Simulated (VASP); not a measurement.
# HgTe (P3_121) in VASP: single point with PBEsol

Aim: the single point of HgTe with PBEsol.

Program: VASP 6.6.1. These are calculated values, not measurements. Logs are shortened: lines on timing, memory, paths and dates and some standing lists are left out, and cuts for length are marked.

## Step 1: The cell of the first run

The structure is trigonal, space group P3_121 (No. 152). Conventional cell: a = 4.513 Å, b = 4.513 Å, c = 10.156 Å, α = 90.00°, β = 90.00°, γ = 120.00°. Hg (site symmetry 2) has 6 Te at 2.74 to 3.61 Å within 3.7 Å. Within 3.7 Å of Te (site symmetry 2) lie 6 Hg at 2.74 to 3.61 Å.

## Step 2: Single point, PBEsol

Contents of POSCAR:

```
HgTe
1.0
    4.5129127516      0.0000000000      0.0000000000
   -2.2564563758      3.9082970879      0.0000000000
    0.0000000000      0.0000000000     10.1563178308
Hg Te
3 3
Direct
    0.3556896551      0.3556896551      0.0000000000
    0.0000000000      0.6443103449      0.6666666667
    0.6443103449      0.0000000000      0.3333333333
    0.4587185872      0.4587185872      0.5000000000
    0.0000000000      0.5412814128      0.1666666667
    0.5412814128      0.0000000000      0.8333333333
```

Contents of INCAR.step1:

```
PREC = Accurate
ENCUT = 520
EDIFF = 1E-7
ISMEAR = 0
SIGMA = 0.02
LREAL = F
LASPH = T
NELM = 100
ALGO = Normal
ISIF = 2
LWAVE = F
LCHARG = T
GGA = PS
NBANDS = 36
LUSENCCL = F
```

Contents of KPOINTS.step1:

```
Automatic mesh
0
Gamma
  12 12 4
```

Contents of INCAR.step2:

```
PREC = Accurate
ENCUT = 520
EDIFF = 1E-7
ISMEAR = -5
SIGMA = 0.02
LREAL = F
LASPH = T
NELM = 100
ALGO = Normal
ISIF = 2
LWAVE = F
LCHARG = F
GGA = PS
LORBIT = 10
NBANDS = 36
NEDOS = 2001
ICHARG = 11
LUSENCCL = F
```

Contents of KPOINTS.step2:

```
Automatic mesh
0
Gamma
  18 18 6
```

Potentials or basis: VASP PAW PBE potentials, release 64 (Hg, Te).

Run with:

```bash
$ cat potpaw_PBE.64/Hg/POTCAR potpaw_PBE.64/Te/POTCAR > POTCAR
$ cp INCAR.step1 INCAR
$ cp KPOINTS.step1 KPOINTS
$ mpirun -np 1 vasp_std > vasp.out
$ cp INCAR.step2 INCAR
$ cp KPOINTS.step2 KPOINTS
$ mpirun -np 1 vasp_std > vasp.out
```

OUTCAR:

```text
PREC = Accurate
   ENCUT = 520
   EDIFF = 1E-7
   ISMEAR = -5
   LREAL = F
   LASPH = T
   NELM = 100
   ISIF = 2
   GGA = PS
   LORBIT = 10
   ICHARG = 11

 ion  position               nearest neighbor table
   1  0.356  0.356  0.000-   6 2.74   5 2.74   6 3.10   5 3.10   5 3.61   6 3.61
   2  0.000  0.644  0.667-   6 2.74   4 2.74   6 3.10   4 3.10   6 3.61   4 3.61
   3  0.644  0.000  0.333-   5 2.74   4 2.74   5 3.10   4 3.10   5 3.61   4 3.61
   4  0.459  0.459  0.500-   3 2.74   2 2.74   3 3.10   2 3.10   2 3.61   3 3.61
   5  0.000  0.541  0.167-   3 2.74   1 2.74   3 3.10   1 3.10   3 3.61   1 3.61
   6  0.541  0.000  0.833-   2 2.74   1 2.74   2 3.10   1 3.10   2 3.61   1 3.61

  LATTYP: Found a hexagonal cell.
 ALAT       =     4.5129127516
 C/A-ratio  =     2.2505017025

  Lattice vectors:

 A1 = (   4.5129127516,   0.0000000000,   0.0000000000)
 A2 = (  -2.2564563758,   3.9082970879,   0.0000000000)
 A3 = (   0.0000000000,   0.0000000000,  10.1563178308)

Analysis of symmetry for initial positions (statically):
=====================================================================
 Subroutine PRICEL returns:
 Original cell was already a primitive cell.

 Routine SETGRP: Setting up the symmetry group for a
 hexagonal supercell.

 Subroutine GETGRP returns: Found  6 space group operations
 (whereof  2 operations were pure point group operations)
 out of a pool of 24 trial point group operations.

The static configuration has the point symmetry C_2 .
 The point group associated with its full space group is D_3 .

Analysis of symmetry for dynamics (positions and initial velocities):
=====================================================================
 Subroutine PRICEL returns:
 Original cell was already a primitive cell.

 Routine SETGRP: Setting up the symmetry group for a
 hexagonal supercell.

 Subroutine GETGRP returns: Found  6 space group operations
 (whereof  2 operations were pure point group operations)
 out of a pool of 24 trial point group operations.

The dynamic configuration has the point symmetry C_2 .
 The point group associated with its full space group is D_3 .

 Subroutine INISYM returns: Found  6 space group operations
 (whereof  2 operations are pure point group operations),
 and found     1 'primitive' translations

----------------------------------------------------------------------------------------

                                     Primitive cell

  volume of cell :     179.1351

  direct lattice vectors                    reciprocal lattice vectors
     4.512912752  0.000000000  0.000000000     0.221586380  0.127932956 -0.000000000
    -2.256456376  3.908297088  0.000000000     0.000000000  0.255865912  0.000000000
     0.000000000  0.000000000 10.156317831     0.000000000 -0.000000000  0.098460881

  length of vectors
     4.512912752  4.512912752 10.156317831     0.255865912  0.255865912  0.098460881

  position of ions in fractional coordinates (direct lattice)
     0.355689655  0.355689655  0.000000000
     0.000000000  0.644310345  0.666666667
     0.644310345  0.000000000  0.333333333
     0.458718587  0.458718587  0.500000000
     0.000000000  0.541281413  0.166666667
     0.541281413  0.000000000  0.833333333

  ion indices of the primitive-cell ions
   primitive index   ion index
                 1           1
                 2           2
                 3           3
                 4           4
                 5           5
                 6           6

----------------------------------------------------------------------------------------

 KPOINTS: Automatic mesh

Automatic generation of k-mesh.
 Grid dimensions read from file:
 generate k-points for:   18   18    6

 Generating k-lattice:

  Cartesian coordinates                     Fractional coordinates (reciprocal lattice)
     0.012310354  0.007107386 -0.000000000     0.055555556  0.000000000  0.000000000
     0.000000000  0.014214773  0.000000000     0.000000000  0.055555556  0.000000000
     0.000000000 -0.000000000  0.016410147     0.000000000  0.000000000  0.166666667

  Length of vectors
     0.014214773  0.014214773  0.016410147

  Shift w.r.t. Gamma in fractional coordinates (k-lattice)
     0.000000000  0.000000000  0.000000000

 TETIRR: Found   2825 inequivalent tetrahedra from    11664

 Subroutine IBZKPT returns following result:
 ===========================================

 Found    202 irreducible k-points:

 Following reciprocal coordinates:
            Coordinates               Weight
  0.000000  0.000000  0.000000      1.000000
  0.055556  0.000000  0.000000      6.000000
  0.111111  0.000000  0.000000      6.000000
  0.166667  0.000000  0.000000      6.000000
  0.222222  0.000000  0.000000      6.000000
  0.277778  0.000000  0.000000      6.000000
[... 16 lines left out ...]
  0.333333  0.111111  0.000000     12.000000
  0.388889  0.111111  0.000000     12.000000
 [... further k-points ...]
   k-points           NKPTS =    202   k-points in BZ     NKDIM =    202   number of bands    NBANDS=     36
   number of dos      NEDOS =   2001   number of ions     NIONS =      6
   total plane-waves  NPLWV = 103680
   dimension x,y,z NGX =    36 NGY =   36 NGZ =   80
   dimension x,y,z NGXF=    72 NGYF=   72 NGZF=  160
   ions per type =               3   3
   NGX,Y,Z   is equivalent  to a cutoff of  13.26, 13.26, 13.09 a.u.
   NGXF,Y,Z  is equivalent  to a cutoff of  26.52, 26.52, 26.19 a.u.
 SYSTEM =  unknown system
   PREC   = accura    normal or accurate (medium, high low for compatibility)
   ISTART =      0    job   : 0-new  1-cont  2-samecut
   ICHARG =     11    charge: 1-file 2-atom 10-const
   ISPIN  =      1    spin polarized calculation?
   LNONCOLLINEAR =      F non collinear calculations
   LSORBIT =      F    spin-orbit coupling
   LASPH  =      T    aspherical Exc in radial PAW
   ENCUT  =  520.0 eV  38.22 Ry    6.18 a.u.   8.39  8.39 18.88*2*pi/ulx,y,z
   NELM   =    100;   NELMIN=  2; NELMDL=  0     # of ELM steps
   EDIFF  = 0.1E-06   stopping-criterion for ELM
   LREAL  =      F    real-space projection
   EDIFFG = 0.1E-05   stopping-criterion for IOM
   NSW    =      0    number of steps for IOM
   IBRION =     -1    ionic relax: 0-MD 1-quasi-New 2-CG
   NFREE  =      0    steps in history (QN), initial steepest desc. (CG)
   ISIF   =      2    stress and relaxation
   ISYM   =      2    0-nonsym 1-usesym 2-fastsym
   POTIM  = 0.5000    time-step for ionic-motion
   TEBEG  =    0.0;   TEEND  =   0.0 temperature during run
   PSTRESS=    0.0 pullay stress
   NELECT =      54.0000    total number of electrons
   NUPDOWN=      -1.0000    fix difference up-down
   EMIN   =  10.00;   EMAX   =-10.00  energy-range for DOS
   EFERMI =   0.00;   METHOD = LEGACY
   ISMEAR =    -5;   SIGMA  =   0.02  broadening in eV -4-tet -1-fermi 0-gaus
   EFERMI_NEDOS =   21; number of points for ismear=-14 and -15
   IALGO  =     38    algorithm
   IMIX   =      4    mixing-type and parameters
     AMIX     =   0.40;   BMIX     =  1.00
     AMIX_MAG =   1.60;   BMIX_MAG =  1.00
  volume/ion in A,a.u.               =      29.86       201.48
  Fermi-wavevector in a.u.,A,eV,Ry     =   1.097689  2.074331 16.393935  1.204920
  Thomas-Fermi vector in A             =   2.234053
   LORBIT       =     10    0 simple, 1 ext, 2 COOP (PROOUT), +10 PAW based schemes
   GGA     = PS    functional components
   LHFCALC =     F    Hartree Fock is set to
   AEXX    =    0.0000 exact exchange contribution
   IVDW    =     0    specifies the selected vdW correction
   LEPSILON=     F    determine dielectric tensor
   LRPA    =     F    only Hartree local field effects (RPA)
 non-spin polarized calculation
 Fermi weights with tetrahedron method with Bloechl corrections
  energy-cutoff  :      520.00
  volume of cell :      179.14
 maximum number of plane-waves:      4891
 NGX is ok and might be reduce to    36

 number of electron      54.0000001 magnetization

 Free energy of the ion-electron system (eV)
  ---------------------------------------------------
  ext. energy  EPLUGINS =         0.00000000
  ---------------------------------------------------
  free energy    TOTEN  =       -12.88640260 eV

  energy without entropy =      -12.88640260  energy(sigma->0) =      -12.88640260

 E-fermi :   3.9939     XC(G=0):  -9.7260

 val. band max:        3.9876904984   @ k =   0.0000   0.0000   0.5000
 cond. band min:       4.3246783072   @ k =   0.0000   0.0000   0.0000
 fundamental gap:      0.3369878089
 Fermi energy:         3.9939426640

 k-point     1 :       0.0000    0.0000    0.0000
  band No.  band energies     occupation
      1      -8.3260      2.00000
      2      -7.3951      2.00000
      3      -7.3949      2.00000
      4      -3.4880      2.00000
      5      -3.4879      2.00000
      6      -3.2388      2.00000
[... 28 lines left out ...]
     35       8.3847      0.00000
     36       9.3218      0.00000

 k-point     2 :       0.0556    0.0000    0.0000
  band No.  band energies     occupation
      1      -8.3074      2.00000
      2      -7.3908      2.00000
      3      -7.3866      2.00000
      4      -3.4941      2.00000
      5      -3.4929      2.00000
      6      -3.2566      2.00000
[... 28 lines left out ...]
     35       8.5306      0.00000
     36       9.5327      0.00000

 k-point     3 :       0.1111    0.0000    0.0000
  band No.  band energies     occupation
      1      -8.2527      2.00000
      2      -7.3791      2.00000
      3      -7.3619      2.00000
      4      -3.5080      2.00000
      5      -3.5009      2.00000
      6      -3.2574      2.00000
[... 28 lines left out ...]
     35       8.7691      0.00000
     36       9.6743      0.00000
[... 742 lines left out ...]
 k-point    23 :       0.3333    0.1111    0.0000
  band No.  band energies     occupation
      1      -7.6094      2.00000
      2      -7.3104      2.00000
      3      -7.1476      2.00000
      4      -3.4857      2.00000
      5      -3.4359      2.00000
      6      -3.2124      2.00000
[... 28 lines left out ...]
     35      10.0179      0.00000
     36      10.3896      0.00000

 k-point    24 :       0.3889    0.1111    0.0000
  band No.  band energies     occupation
      1      -7.5038      2.00000
      2      -7.3299      2.00000
      3      -7.1271      2.00000
      4      -3.4673      2.00000
      5      -3.4243      2.00000
      6      -3.2124      2.00000
[... 28 lines left out ...]
     35      10.2700      0.00000
     36      10.3538      0.00000

 [... further k-points ...]
[... 5 lines left out ...]
  --------------------------------------------------------------------------------------
  -------------------------------------------------------------------------------------
  Total        0.1954076      0.1954076      0.2070907      0.0000000      0.0000000     -0.0000000
  in kB        1.7477177      1.7477177      1.8522109      0.0000000      0.0000000     -0.0000000
  external PRESSURE =       1.7825488 kB  Pullay stress =       0.0000000 kB

 VOLUME and BASIS-vectors are now :
 -----------------------------------------------------------------------------
  energy-cutoff  :      520.00
  volume of cell :      179.14
      direct lattice vectors                 reciprocal lattice vectors
     4.512912752  0.000000000  0.000000000     0.221586380  0.127932956 -0.000000000
    -2.256456376  3.908297088  0.000000000     0.000000000  0.255865912  0.000000000
     0.000000000  0.000000000 10.156317831     0.000000000 -0.000000000  0.098460881

 POSITION                                       TOTAL-FORCE (eV/Angst)
 -----------------------------------------------------------------------------------
      0.80260      1.39014      0.00000         0.005819      0.010079     -0.000000
     -1.45386      2.51816      6.77088         0.005819     -0.010079     -0.000000
      2.90772      0.00000      3.38544        -0.011638     -0.000000      0.000000
      1.03508      1.79281      5.07816        -0.016255     -0.028154     -0.000000
     -1.22138      2.11549      1.69272        -0.016255      0.028154     -0.000000
      2.44276      0.00000      8.46360         0.032509      0.000000     -0.000000
 -----------------------------------------------------------------------------------
    total drift:                                0.000054      0.000093     -0.000000

  FREE ENERGIE OF THE ION-ELECTRON SYSTEM (eV)
  ---------------------------------------------------
  free  energy   TOTEN  =       -12.8864026001 eV

  energy  without entropy=      -12.8864026001  energy(sigma->0) =      -12.88640260

 total charge

# of ion       s       p       d       tot
------------------------------------------
    1        0.791   0.351   9.337  10.479
    2        0.791   0.351   9.337  10.479
    3        0.791   0.351   9.337  10.479
    4        1.391   1.920   0.033   3.345
    5        1.391   1.920   0.033   3.345
    6        1.391   1.920   0.033   3.345
--------------------------------------------------
tot          6.546   6.813  28.111  41.470
```

It took 2.7 min on 1 × NVIDIA H100 80GB with 1 thread of AMD EPYC 7R13 (Zen 3), shared host; peak memory 2.1 GiB.

Results:

```
Valence electrons inside the program's atomic spheres : Hg 10.48; Te 3.35
```

Caveat: the PAW data sets were made with another functional, which shifts forces and pressure a little; spin-orbit coupling is left out, which moves the levels of the heavy elements.
